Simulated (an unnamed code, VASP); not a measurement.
**Fe in VASP and in the unnamed code**

The input INCAR:

```
SYSTEM = Fe
ALGO = Normal
EDIFF = 1E-8
ENCUT = 520
GGA = PE
ISIF = 2
ISMEAR = -1
ISPIN = 2
LASPH = .True.
LCHARG = .False.
LEFG = .True.
LMAXMIX = 4
LORBIT = 11
LREAL = .False.
LWAVE = .False.
MAGMOM = 3
NBANDS = 14
NELM = 150
PREC = Accurate
SIGMA = 0.03
```

File KPOINTS:

```
k-points
0
Gamma
  18 18 18
  0 0 0
```

File POSCAR:

```
Fe
1.0
    2.3858026636      0.0000000000      0.0000000000
    0.0000000000      2.3858026636      0.0000000000
    0.0000000000      0.0000000000      2.3323239119
Fe
1
Direct
    0.0000000000      0.0000000000      0.0000000000
```

Input for the unnamed code:

```yaml
crystal:
  lattice:
    - [2.3858026636, 0.0, 0.0]
    - [0.0, 2.3858026636, 0.0]
    - [0.0, 0.0, 2.3323239119]
  atoms:
    - { symbol: Fe, position: [0.0, 0.0, 0.0], spin: 3.0 }
magnetization:
  spin_polarized: true
kpoints:
  mp_grid: { grid: [18, 18, 18] }
scf:
  occupations: { method: fermi_dirac, width: 0.03 }
hamiltonian:
  xc: pbe
  pseudopotentials: { kind: all_electron, datasets: crystal }
output:
  forces: true
  stress: true
  eigenvalues: true
  efg: { contact_densities: true }
```

Change from the starting cell: z stretched by -1.5 % at fixed volume, crystal datasets.

Alike in both runs: task electric field gradients; functional PBE; k mesh 18 × 18 × 18; occupations fermi-dirac, width 0.03 eV; collinear spin.

|  | VASP | unnamed code |
| --- | --- | --- |
| version | VASP 6.6.1 | unnamed code |
| potentials or method | VASP PAW PBE potentials, release 64 (Fe), cutoff 520 eV | all-electron PAW with datasets made for the crystal, scalar-relativistic |

|  | VASP | unnamed code | unnamed code less VASP |
| --- | --- | --- | --- |
| pressure (GPa) | -0.2 | 0.1 | +0.33 |
| traceless stress, the component that is largest in VASP (GPa) | 5.80 | 6.14 | +0.340 |
| net moment per atom (μB) | 2.37 | 2.36 | -0.013 |
| size of the moment on the site where the two differ most (μB) | 2.36 | 2.33 | -0.031 |
| size of Vzz on the site where it differs most (V/Å²) | 5.9 | 2.4 | -3.48 |

Site moments also hang on the region over which each program counts them. The unnamed code ran all-electron here, and VASP with PAW potentials.
